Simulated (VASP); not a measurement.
# TeWS in VASP: single point with PBE+D3(BJ)

Aim: the single point of TeWS with PBE+D3(BJ).

Program: VASP 6.6.1. These are calculated values, not measurements. Logs are shortened: lines on timing, memory, paths and dates and some standing lists are left out, and cuts for length are marked.

## 1. The cell of the first run

The cell holds a slab with vacuum, 3 atoms: a = 3.330 Å, b = 3.330 Å, c = 24.313 Å, α = 90.00°, β = 90.00°, γ = 120.00°.

## 2. Single point, PBE+D3(BJ)

The input, INCAR:

```
SYSTEM = TeWS
ALGO = Normal
DIPOL = 0.5 0.5 0.258
EDIFF = 1E-6
ENCUT = 400
GGA = PE
GGA_COMPAT = .False.
IDIPOL = 3
ISIF = 2
ISMEAR = 0
IVDW = 12
LASPH = .True.
LCHARG = .True.
LDIPOL = .True.
LELF = .True.
LREAL = .False.
LVACPOTAV = .True.
LVHAR = .True.
LWAVE = .False.
NBANDS = 20
NELM = 120
NELMDL = -8
PREC = Accurate
SIGMA = 0.05
```

The input, KPOINTS:

```
k-points
0
Gamma
  9 9 1
  0 0 0
```

The input, POSCAR:

```
TeWS
1.0
    3.3296719114      0.0000000000      0.0000000000
   -1.6648359557      2.8835804615      0.0000000000
    0.0000000000      0.0000000000     24.3129142352
W S Te
1 1 1
Direct
    0.0000000000      0.0000000000      0.2640031830
    0.3333333333      0.6666666667      0.3251957804
    0.3333333333      0.6666666667      0.1850868208
```

Potentials or basis: VASP PAW PBE potentials, release 64 (W_sv, S, Te).

Launch:

```
$ cat potpaw_PBE.64/W_sv/POTCAR potpaw_PBE.64/S/POTCAR potpaw_PBE.64/Te/POTCAR > POTCAR
$ mpirun -np 1 vasp_std > vasp.out
```

OUTCAR:

```text
SYSTEM = TeWS
   EDIFF = 1E-6
   ENCUT = 400
   GGA = PE
   ISIF = 2
   ISMEAR = 0
   IVDW = 12
   LASPH = .True.
   LREAL = .False.
   NELM = 120
   NELMDL = -8
   PREC = Accurate
 IVDW          = 12

 ion  position               nearest neighbor table
   1  0.000  0.000  0.264-   2 2.43   2 2.43   2 2.43   3 2.72   3 2.72   3 2.72
   2  0.333  0.667  0.325-   1 2.43   1 2.43   1 2.43
   3  0.333  0.667  0.185-   1 2.72   1 2.72   1 2.72

  LATTYP: Found a hexagonal cell.
 ALAT       =     3.3296719114
 C/A-ratio  =     7.3018948660

  Lattice vectors:

 A1 = (   3.3296719114,   0.0000000000,   0.0000000000)
 A2 = (  -1.6648359557,   2.8835804615,   0.0000000000)
 A3 = (   0.0000000000,   0.0000000000,  24.3129142352)

Analysis of symmetry for initial positions (statically):
=====================================================================
 Subroutine PRICEL returns:
 Original cell was already a primitive cell.

 Routine SETGRP: Setting up the symmetry group for a
 hexagonal supercell.

 Subroutine GETGRP returns: Found  6 space group operations
 (whereof  6 operations were pure point group operations)
 out of a pool of 24 trial point group operations.

The static configuration has the point symmetry C_3v.

Analysis of symmetry for dynamics (positions and initial velocities):
=====================================================================
 Subroutine PRICEL returns:
 Original cell was already a primitive cell.

 Routine SETGRP: Setting up the symmetry group for a
 hexagonal supercell.

 Subroutine GETGRP returns: Found  6 space group operations
 (whereof  6 operations were pure point group operations)
 out of a pool of 24 trial point group operations.

The dynamic configuration has the point symmetry C_3v.

 Subroutine INISYM returns: Found  6 space group operations
 (whereof  6 operations are pure point group operations),
 and found     1 'primitive' translations

----------------------------------------------------------------------------------------

                                     Primitive cell

  volume of cell :     233.4375

  direct lattice vectors                    reciprocal lattice vectors
     3.329671911  0.000000000  0.000000000     0.300329890  0.173395543  0.000000000
    -1.664835956  2.883580461  0.000000000     0.000000000  0.346791086  0.000000000
     0.000000000  0.000000000 24.312914235     0.000000000  0.000000000  0.041130405

  length of vectors
     3.329671911  3.329671911 24.312914235     0.346791086  0.346791086  0.041130405

  position of ions in fractional coordinates (direct lattice)
     0.000000000  0.000000000  0.264003183
     0.333333333  0.666666667  0.325195780
     0.333333333  0.666666667  0.185086821

  ion indices of the primitive-cell ions
   primitive index   ion index
                 1           1
                 2           2
                 3           3

----------------------------------------------------------------------------------------

 KPOINTS: k-points

Automatic generation of k-mesh.
 Grid dimensions read from file:
 generate k-points for:    9    9    1

 Generating k-lattice:

  Cartesian coordinates                     Fractional coordinates (reciprocal lattice)
     0.033369988  0.019266171  0.000000000     0.111111111  0.000000000  0.000000000
     0.000000000  0.038532343  0.000000000     0.000000000  0.111111111  0.000000000
     0.000000000  0.000000000  0.041130405     0.000000000  0.000000000  1.000000000

  Length of vectors
     0.038532343  0.038532343  0.041130405

  Shift w.r.t. Gamma in fractional coordinates (k-lattice)
     0.000000000  0.000000000  0.000000000

 Subroutine IBZKPT returns following result:
 ===========================================

 Found     12 irreducible k-points:

 Following reciprocal coordinates:
            Coordinates               Weight
  0.000000  0.000000  0.000000      1.000000
  0.111111  0.000000  0.000000      6.000000
  0.222222 -0.000000  0.000000      6.000000
  0.333333  0.000000  0.000000      6.000000
  0.444444 -0.000000  0.000000      6.000000
  0.111111  0.111111  0.000000      6.000000
  0.222222  0.111111  0.000000     12.000000
  0.333333  0.111111  0.000000     12.000000
  0.444444  0.111111  0.000000      6.000000
  0.222222  0.222222  0.000000      6.000000
  0.333333  0.222222  0.000000     12.000000
  0.333333  0.333333  0.000000      2.000000
   k-points           NKPTS =     12   k-points in BZ     NKDIM =     12   number of bands    NBANDS=     20
   number of dos      NEDOS =    301   number of ions     NIONS =      3
   total plane-waves  NPLWV =  92160
   dimension x,y,z NGX =    24 NGY =   24 NGZ =  160
   dimension x,y,z NGXF=    48 NGYF=   48 NGZF=  320
   ions per type =               1   1   1
   NGX,Y,Z   is equivalent  to a cutoff of  11.98, 11.98, 10.94 a.u.
   NGXF,Y,Z  is equivalent  to a cutoff of  23.97, 23.97, 21.88 a.u.
 SYSTEM =  TeWS
   PREC   = accura    normal or accurate (medium, high low for compatibility)
   ISTART =      0    job   : 0-new  1-cont  2-samecut
   ICHARG =      2    charge: 1-file 2-atom 10-const
   ISPIN  =      1    spin polarized calculation?
   LNONCOLLINEAR =      F non collinear calculations
   LSORBIT =      F    spin-orbit coupling
   LASPH  =      T    aspherical Exc in radial PAW
   ENCUT  =  400.0 eV  29.40 Ry    5.42 a.u.   5.43  5.43 39.65*2*pi/ulx,y,z
   NELM   =    120;   NELMIN=  2; NELMDL= -8     # of ELM steps
   EDIFF  = 0.1E-05   stopping-criterion for ELM
   LREAL  =      F    real-space projection
   EDIFFG = 0.1E-04   stopping-criterion for IOM
   NSW    =      0    number of steps for IOM
   IBRION =     -1    ionic relax: 0-MD 1-quasi-New 2-CG
   NFREE  =      0    steps in history (QN), initial steepest desc. (CG)
   ISIF   =      2    stress and relaxation
   ISYM   =      2    0-nonsym 1-usesym 2-fastsym
   POTIM  = 0.5000    time-step for ionic-motion
   TEBEG  =    0.0;   TEEND  =   0.0 temperature during run
   PSTRESS=    0.0 pullay stress
   NELECT =      26.0000    total number of electrons
   NUPDOWN=      -1.0000    fix difference up-down
   EMIN   =  10.00;   EMAX   =-10.00  energy-range for DOS
   EFERMI =   0.00;   METHOD = LEGACY
   ISMEAR =     0;   SIGMA  =   0.05  broadening in eV -4-tet -1-fermi 0-gaus
   EFERMI_NEDOS =   21; number of points for ismear=-14 and -15
   IALGO  =     38    algorithm
   IMIX   =      4    mixing-type and parameters
     AMIX     =   0.40;   BMIX     =  1.00
     AMIX_MAG =   1.60;   BMIX_MAG =  1.00
  volume/ion in A,a.u.               =      77.81       525.10
  Fermi-wavevector in a.u.,A,eV,Ry     =   0.787667  1.488474  8.441309  0.620419
  Thomas-Fermi vector in A             =   1.892453
   LORBIT       =      0    0 simple, 1 ext, 2 COOP (PROOUT), +10 PAW based schemes
   GGA     = PE    functional components
   LHFCALC =     F    Hartree Fock is set to
   AEXX    =    0.0000 exact exchange contribution
   IVDW    =    12    specifies the selected vdW correction
   LEPSILON=     F    determine dielectric tensor
   LRPA    =     F    only Hartree local field effects (RPA)
 non-spin polarized calculation
 Gauss-broadening in eV      SIGMA  =   0.05
  energy-cutoff  :      400.00
  volume of cell :      233.44
 maximum number of plane-waves:      4303
 NGX is ok and might be reduce to    24
   NGX = 11   NGY = 11   NGZ = 79

 dipolmoment           0.000000      0.000000     -0.000013 electrons x Angstroem

 number of electron      25.9999999 magnetization

 dipolmoment           0.000000      0.000000      0.074185 electrons x Angstroem

 Free energy of the ion-electron system (eV)
  ---------------------------------------------------
  ext. energy  EPLUGINS =         0.00000000
  ---------------------------------------------------
  free energy    TOTEN  =       -21.31688673 eV

  energy without entropy =      -21.31688673  energy(sigma->0) =      -21.31688673

 E-fermi :  -1.2219     XC(G=0):  -3.3776

 val. band max:       -1.5834648188   @ k =   0.0000   0.0000   0.0000
 cond. band min:      -0.1582069331   @ k =   0.3333   0.3333   0.0000
 fundamental gap:      1.4252578857
 Fermi energy:        -1.2219470446

 k-point     1 :       0.0000    0.0000    0.0000
  band No.  band energies     occupation
      1     -75.6186      2.00000
      2     -39.8703      2.00000
      3     -39.7377      2.00000
      4     -39.7377      2.00000
      5     -15.7389      2.00000
      6     -14.3956      2.00000
[... 12 lines left out ...]
     19       3.1371      0.00000
     20       3.5710      0.00000

 k-point     2 :       0.1111    0.0000    0.0000
  band No.  band energies     occupation
      1     -75.6176      2.00000
      2     -39.8659      2.00000
      3     -39.7618      2.00000
      4     -39.7434      2.00000
      5     -15.5564      2.00000
      6     -14.2753      2.00000
[... 12 lines left out ...]
     19       3.4174      0.00000
     20       3.9187      0.00000

 k-point     3 :       0.2222   -0.0000    0.0000
  band No.  band energies     occupation
      1     -75.6150      2.00000
      2     -39.8548      2.00000
      3     -39.8222      2.00000
      4     -39.7578      2.00000
      5     -15.0737      2.00000
      6     -13.9099      2.00000
[... 12 lines left out ...]
     19       4.0747      0.00000
     20       4.5423      0.00000

 k-point     4 :       0.3333    0.0000    0.0000
  band No.  band energies     occupation
      1     -75.6122      2.00000
      2     -39.8902      2.00000
      3     -39.8419      2.00000
      4     -39.7741      2.00000
      5     -14.5128      2.00000
      6     -13.2845      2.00000
[... 153 lines left out ...]
 k-point    11 :       0.3333    0.2222    0.0000
  band No.  band energies     occupation
      1     -75.6095      2.00000
      2     -39.9101      2.00000
      3     -39.8335      2.00000
      4     -39.8300      2.00000
      5     -14.0227      2.00000
      6     -12.2842      2.00000
[... 12 lines left out ...]
     19       5.3965      0.00000
     20       5.8538      0.00000

 k-point    12 :       0.3333    0.3333    0.0000
  band No.  band energies     occupation
      1     -75.6090      2.00000
      2     -39.8895      2.00000
      3     -39.8688      2.00000
      4     -39.8278      2.00000
      5     -13.9362      2.00000
      6     -12.0376      2.00000
[... 12 lines left out ...]
     19       4.5062      0.00000
     20       6.9908      0.00000

------------------------ aborting loop because EDIFF is reached ----------------------------------------

 Edisp (eV)   -1.05309

 E8    (eV) :    -0.5028

  FORCE on cell =-STRESS in cart. coord.  units (eV):
  Direction    XX          YY          ZZ          XY          YZ          ZX
  --------------------------------------------------------------------------------------
  -------------------------------------------------------------------------------------
  Total      -0.00143    -0.00143     0.01328     0.00000     0.00000    -0.00000
  in kB      -0.00981    -0.00981     0.09113     0.00000     0.00000    -0.00000
  external pressure =        0.02 kB  Pullay stress =        0.00 kB

 VOLUME and BASIS-vectors are now :
 -----------------------------------------------------------------------------
  energy-cutoff  :      400.00
  volume of cell :      233.44
      direct lattice vectors                 reciprocal lattice vectors
     3.329671911  0.000000000  0.000000000     0.300329890  0.173395543  0.000000000
    -1.664835956  2.883580461  0.000000000     0.000000000  0.346791086  0.000000000
     0.000000000  0.000000000 24.312914235     0.000000000  0.000000000  0.041130405

 POSITION                                       TOTAL-FORCE (eV/Angst)
 -----------------------------------------------------------------------------------
      0.00000      0.00000      6.41869        -0.000000     -0.000000      0.008934
     -0.00000      1.92239      7.90646        -0.000000     -0.000000      0.005936
     -0.00000      1.92239      4.50000         0.000000      0.000000     -0.014870
 -----------------------------------------------------------------------------------
    total drift:                                0.000000     -0.000000     -0.000346

  FREE ENERGIE OF THE ION-ELECTRON SYSTEM (eV)
  ---------------------------------------------------
  free  energy   TOTEN  =       -22.3699788819 eV

  energy  without entropy=      -22.3699788819  energy(sigma->0) =      -22.36997888

 vacuum level on the upper side and lower side of the slab         4.153         2.755
```

Wall time 68 s (1 thread of AMD EPYC 7R13 (Zen 3), shared host); peak memory 0.27 GiB.

Results:

```yaml
Free_energy: -22.3700 eV
Largest_force: 0.015 eV/Å
Band_gap_on_the_k_mesh: 1.43 eV (least direct gap 1.67 eV)
Dispersion_energy_per_atom: -0.351 eV
```

Forces in eV/Å, atoms in the order of the input:
```
W    0.000  0.000  0.009
S    0.000  0.000  0.006
Te   0.000  0.000 -0.015
```

Caveat: spin-orbit coupling is left out, which moves the levels of the heavy elements.
